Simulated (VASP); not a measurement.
# H6CSO in VASP: notebook, part 2 of 2

VASP 6.6.1.

## Step 3: Single point, LDA

INCAR

```
SYSTEM = H6CSO
ALGO = Normal
EDIFF = 1E-6
ENCUT = 520
GGA = CA
GGA_COMPAT = .FALSE.
ISIF = 2
ISMEAR = -1
LASPH = .TRUE.
LCHARG = .FALSE.
LREAL = Auto
LWAVE = .FALSE.
NBANDS = 68
NELM = 120
PREC = Accurate
SIGMA = 0.05
```

KPOINTS

```
k-points
0
G
  1 1 1
  0 0 0
```

POSCAR

```
H6CSO
1.0
    7.4071520000      0.0000000000      0.0000000000
    0.0000000000      7.4071520000      0.0000000000
    0.0000000000      0.0000000000      7.4071520000
S H C O
4 24 4 4
Direct
    0.6430946739      0.2582639049      0.7224774110
    1.1200256185      0.3499995680      1.0893120595
    0.4500380173      0.8341667621      0.5030813462
    0.7854570826      0.6975960531      0.8220568445
    0.6587552139      0.3184759811      0.5483079057
    0.6853376304      0.0815158107      0.6863366649
    1.1152059523      0.3364316002      0.8829169430
    0.9522013319      0.2684702569      1.0935917070
    0.5075094989      0.9648377676      0.3836022266
    0.5390060849      0.6869576863      0.4268577181
    0.8189247365      0.5192279030      0.8382439026
    0.8200182742      0.7091524516      1.0116708824
    0.0187116452      0.1972823023      0.5487669215
    0.2535522425      0.4526436072      0.7170232230
   -0.0466846097      0.4381306067      0.5704216681
    0.1451975064      0.3787285586      0.4393861500
    0.1328310800      0.6983655796      0.8339237537
    0.5137872154      0.6432836804      0.7833915113
    0.2963892195      0.7379219435      0.9954703238
    0.2840362936      0.8790828108      0.7930983460
    0.8876961078      0.9353257500      0.3896234342
    1.0231597785      0.6288381823      0.1822562842
    1.1010304635      0.8361783314      0.4250351552
    1.0573834586      0.9545774138      0.2203005960
    0.6543000603      0.3286283311      0.1100017929
    0.7660704141      0.5651024847      0.3256582287
    0.4420457417      0.3903389589      0.2042890439
    0.5962750596      0.5564216854      0.1104743092
    0.0643702195      0.3411567631      0.5624158921
    0.2698743053      0.7436461409      0.8515418612
    0.9990614476      0.8665273779      0.3210815709
    0.5863657179      0.4386436244      0.1929486529
    0.1635311386      0.3467864572      0.7213298715
    0.3873418555      0.6119626005      0.7715381026
    0.9324231500      0.7039412719      0.2482060581
    0.6751042776      0.4720032747      0.3622579907
```

Potentials or basis: VASP PAW LDA potentials, release 64 (S, H, C, O).

The run is started by

```bash
> cat potpaw_LDA.64/S/POTCAR potpaw_LDA.64/H/POTCAR potpaw_LDA.64/C/POTCAR potpaw_LDA.64/O/POTCAR > POTCAR
> mpirun -np 1 vasp_gam > vasp.out
```

Run time: 67 s. Hardware: 1 thread of Intel Xeon Platinum 8259CL at 2.50GHz (Skylake/Cascade Lake), shared host; peak memory 0.32 GiB.

The run converged. Its results:

| Quantity | Value |
| --- | --- |
| Free energy | -176.5543 eV |
| Pressure | 0.2 GPa |
| Largest force | 2.785 eV/Å |
| Band gap on the k mesh | 3.99 eV |

Forces in eV/Å, atoms in the order of the input:
```
S   -0.213 -0.611  0.407
S   -0.937 -0.287  0.659
S    0.440  0.333 -0.549
S    0.420  0.348  1.065
H    0.145  0.140 -0.151
H   -0.189  0.372 -0.121
H    0.147  0.161  0.154
H    0.595  0.330  0.180
H   -0.043 -0.545  0.043
H   -0.094  0.403  0.086
H    0.044 -0.471 -0.212
H   -0.115  0.238 -0.770
H   -0.178  0.729 -0.268
H    0.270 -0.412  0.529
H   -0.549 -0.060 -0.173
H    0.093 -0.241  0.163
H   -0.981 -0.350 -0.347
H    1.708  0.422  0.409
H    0.026  0.495  0.763
H    0.193  0.126  0.003
H   -0.294  0.137 -0.077
H    0.156 -0.229  0.244
H    0.272  0.059  0.002
H    0.280  0.445 -0.554
H   -0.078  0.485  0.623
H    0.713  0.032  0.473
H    0.790  0.596  0.418
H   -0.321  1.057 -0.695
C   -0.279 -0.742 -0.810
C    1.189 -0.800 -0.014
C   -0.001 -0.422  0.759
C   -0.335 -2.122  0.060
O    1.310  0.736 -0.466
O   -2.773 -0.076 -0.245
O   -0.789 -0.381 -0.655
O   -0.619  0.106 -0.934
```

Stress tensor (GPa, compression positive):
```
 1.26  0.29  0.11
 0.29 -1.32 -0.57
 0.11 -0.57  0.66
```

Levels at points of the mesh, in eV from the valence-band top:
```tsv
k point	band 40	band 41	band 42	band 43	band 44	band 45	band 46	band 47	band 48	band 49
(0.00, 0.00, 0.00)	-0.87	-0.74	-0.27	-0.08	0.00	3.99	4.68	5.03	5.55	5.70
```

Caveat: the k points lie up to 0.85 Å⁻¹ apart, too coarse for converged energies, forces and pressures; the atoms stand as in a frame of molecular dynamics.

## Step 4: Single point, LDA

INCAR

```
PREC     = Accurate       # precision mode
ENCUT    = 520            # plane-wave cutoff, eV
EDIFF    = 1E-6           # SCF threshold, eV
ISMEAR   = -1             # smearing method
SIGMA    = 0.05           # smearing width, eV
LREAL    = Auto         
LASPH    = T              # aspherical terms in the spheres
NELM     = 120            # most SCF steps
ALGO     = Normal         # electronic algorithm
ISIF     = 2              # what is computed and relaxed
LWAVE    = F              # write WAVECAR
LCHARG   = F              # write CHGCAR
NBANDS   = 68             # bands
GGA_COMPAT= F
```

KPOINTS

```
Automatic mesh
0
Gamma
  1 1 1
```

POSCAR

```
H6CSO
1.0
    7.4071520000      0.0000000000      0.0000000000
    0.0000000000      7.4071520000      0.0000000000
    0.0000000000      0.0000000000      7.4071520000
S H C O
4 24 4 4
Direct
    0.6399220645      0.2240942268      0.7480067913
    1.1452579885      0.3053805295      1.1620525676
    0.4137352656      0.8842399886      0.4357680253
    0.7952989219      0.6885507412      0.7590636725
    0.6637638866      0.3144123409      0.5881612798
    0.6086414860      0.0690548810      0.6611447963
    1.1914700819      0.3397797156      0.9319641341
    0.9997769723      0.1928676501      1.1745539986
    0.4698432002      1.0046506404      0.3085801398
    0.5472008675      0.7713355957      0.3998162857
    0.7848225607      0.5026628318      0.7723616310
    0.8516768658      0.6928168883      0.9422109874
    0.0302680436      0.2439264106      0.6359259267
    0.3012223861      0.4990852085      0.7932198502
    0.1339786196      0.4553031989      0.5437852497
    0.2535792434      0.2401192793      0.5324448587
    0.1231242453      0.7521109328      0.8401339678
    0.5204294444      0.6896172780      0.8123905112
    0.2608559943      0.7417290748      1.0417769205
    0.3136023130      0.9128339745      0.8774627549
    0.9205292398      0.8071388301      0.3663891331
    0.9753816312      0.5265586557      0.1213691848
    1.1310014969      0.7553915459      0.2607209897
    0.9806333122      0.9100933800      0.1525147587
    0.5539240993      0.3391856951      0.2150084135
    0.7567955943      0.5684100988      0.3027479387
    0.3791335725      0.4762964227      0.3151413661
    0.5038238718      0.5689366169      0.1291049515
    0.1574559291      0.3244431868      0.6186993328
    0.2645821228      0.7739681864      0.8929747898
    0.9821723653      0.7828379923      0.2306689535
    0.5202809393      0.4883928398      0.2548617876
    0.2285898818      0.3699532560      0.7882651794
    0.3900419486      0.6584852046      0.8021166570
    0.8945948456      0.6417851288      0.1320075516
    0.6483328545      0.5637119368      0.3806726256
```

The run is started by

```bash
> cat potpaw_LDA.64/S/POTCAR potpaw_LDA.64/H/POTCAR potpaw_LDA.64/C/POTCAR potpaw_LDA.64/O/POTCAR > POTCAR
> mpirun -np 1 vasp_gam > vasp.out
```

It took 69 s on 1 thread of Intel Xeon Platinum 8259CL at 2.50GHz (Skylake/Cascade Lake), shared host; peak memory 0.33 GiB.

It converged, with:

* Free energy: -176.6981 eV
* Pressure: -1.4 GPa
* Largest force: 2.027 eV/Å
* Band gap on the k mesh: 4.04 eV

Forces on the atoms (eV/Å):
```
S    0.176  0.640  0.014
S   -0.340  0.275  0.208
S   -1.008  1.509  0.288
S   -0.107 -0.202 -0.205
H   -0.171 -0.010  0.159
H   -0.234 -0.631 -0.393
H   -0.749 -0.807 -0.160
H    0.217  0.203 -0.372
H   -0.179 -0.041  0.107
H    1.082 -1.100 -0.090
H    0.223  0.501 -0.080
H   -0.165 -0.120  0.026
H    0.357  0.538 -0.061
H    0.451 -0.600 -0.321
H   -0.187 -0.747  0.139
H   -0.381  0.519  0.666
H    0.683  0.080 -0.217
H    0.952  0.045 -0.046
H    0.120  0.133 -0.580
H   -0.396  0.342 -0.094
H   -0.224 -0.203 -0.338
H    0.189  0.220  0.394
H   -1.013 -0.093 -0.310
H   -0.174 -0.077 -0.055
H   -0.055  1.503  0.347
H    0.512  0.411 -0.087
H    1.085  0.316 -0.024
H    0.301 -0.020  0.140
C   -0.347 -0.251 -1.161
C    0.491 -0.356  0.643
C    1.168 -0.110  0.468
C   -0.742 -1.597  0.374
O    0.852  0.885  0.693
O   -2.023 -0.126 -0.017
O    0.537 -0.081  0.783
O   -0.900 -0.949 -0.835
```

Stress tensor (GPa, compression positive):
```
-0.91 -0.51  0.22
-0.51 -1.80  0.33
 0.22  0.33 -1.48
```

Levels at points of the mesh, in eV from the valence-band top:
```csv
k point,band 41,band 42,band 43,band 44,band 45,band 46,band 47,band 48
"(0.00, 0.00, 0.00)",-0.32,-0.24,-0.07,0.00,4.04,4.73,5.45,5.56
```

Caveat: the k points lie up to 0.85 Å⁻¹ apart, too coarse for converged energies, forces and pressures; the atoms stand as in a frame of molecular dynamics.

## Step 5: Overview

```csv
cell,gap on the mesh (eV),pressure (GPa),largest force (eV/Å)
"as given, atomic positions A",3.94,0.3,2.76
"as given, atomic positions B",3.99,0.2,2.79
"as given, atomic positions C",4.04,-1.4,2.03
```

Alike in all rows: task single point; level LDA; potentials or basis VASP PAW LDA potentials, release 64 (S, H, C, O); no spin polarisation; k mesh 1 × 1 × 1; cutoff (eV) 520; smearing fermi-dirac 0.05 eV.

Caveats: all runs use coarse meshes; the atoms stand as in a frame of molecular dynamics.

Absolute energies hang on the potentials; compare differences alone.
